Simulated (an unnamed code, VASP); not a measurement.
**MoS2 in VASP and in the unnamed code**

INCAR

```
  PREC = Accurate
  ENCUT = 520
  EDIFF = 1E-7
  ISMEAR = 0
  SIGMA = 0.05
  LREAL = False
  LASPH = True
  NELM = 60
  ALGO = Normal
  ISIF = 2
  LWAVE = False
  LCHARG = False
  GGA = PE
  IVDW = 12
  NBANDS = 35
```

KPOINTS

```
Automatic mesh
0
Gamma
  12 12 4
```

Contents of POSCAR:

```
MoS2
1.0
    3.2753000000      0.0000000000      0.0000000000
   -1.6376500000      2.8364930050      0.0000000000
    0.0000000000      0.0000000000     13.1844000000
Mo S
2 4
Direct
    0.6666666667      0.3333333333      0.2501439769
    0.3333333333      0.6666666667      0.7498560231
    0.3333333333      0.6666666667      0.3795985159
    0.6666666667      0.3333333333      0.8793132861
    0.3333333333      0.6666666667      0.1206867139
    0.6666666667      0.3333333333      0.6204014841
```

Input for the unnamed code:

```yaml
crystal:
  lattice:
    - [3.2753, 0.0, 0.0]
    - [-1.63765, 2.836493005, 0.0]
    - [0.0, 0.0, 13.1844]
  atoms:
    - { symbol: Mo, position: [0.6666666667, 0.3333333333, 0.2501439769] }
    - { symbol: Mo, position: [0.3333333333, 0.6666666667, 0.7498560231] }
    - { symbol: S, position: [0.3333333333, 0.6666666667, 0.3795985159] }
    - { symbol: S, position: [0.6666666667, 0.3333333333, 0.8793132861] }
    - { symbol: S, position: [0.3333333333, 0.6666666667, 0.1206867139] }
    - { symbol: S, position: [0.6666666667, 0.3333333333, 0.6204014841] }
basis:
  ecutwfc: 420
kpoints:
  mp_grid: { grid: [12, 12, 4] }
hamiltonian:
  xc: pbe
  pseudopotentials: { kind: paw, paw: { folder: soft_1 } }
  dispersion: d3bj
scf:
  occupations: { method: gaussian, width: 0.05 }
output:
  forces: true
  stress: true
  eigenvalues: true
```

Alike in both runs: task single point; functional PBE; dispersion D3(BJ); k mesh 12 × 12 × 4; occupations gaussian, width 0.05 eV; no spin polarisation.

```csv
,VASP,unnamed code
version,VASP 6.6.1,unnamed code
potentials or method,"VASP PAW PBE potentials, release 64 (Mo_sv, S)","scalar-relativistic, plane waves, PAW"
plane-wave cutoff (eV),520,420
valence electrons in the cell,52,52
```

|  | VASP | unnamed code | unnamed code less VASP |
| --- | --- | --- | --- |
| gap on the k mesh at the Fermi level (eV) | 1.01 | 1.00 | -0.009 |
| least direct gap on the mesh (eV) | 1.53 | 1.53 | -0.002 |
| pressure (GPa) | -18.1 | -18.1 | +0.07 |
| traceless stress, the component that is largest in VASP (GPa) | -6.22 | -6.21 | +0.013 |
| rms of the force components (eV/Å) | 1.193 | 1.190 | -0.0025 |

Atom by atom the forces differ by 0.002 eV/Å (rms over components).

How long it took:

|  | VASP | unnamed code |
| --- | --- | --- |
| wall time | not given | 4.3 s |
| run on | 1 core | 4 threads |
| processor | Intel Xeon 6975P-C (Granite Rapids) | Arm Neoverse V1 |
| launch command | `mpirun -np 1 vasp_std > vasp.out` | `dft run input.yaml --threads 4 --pin off --max-ram 8192MiB --backend cpu --events-out ev --progress --plain --runs-dir out` |

Each run was timed once on a shared host, so it is rough. A run may also have computed things that aren't shown. The unnamed code was a development build. These times show the scale of the cost.
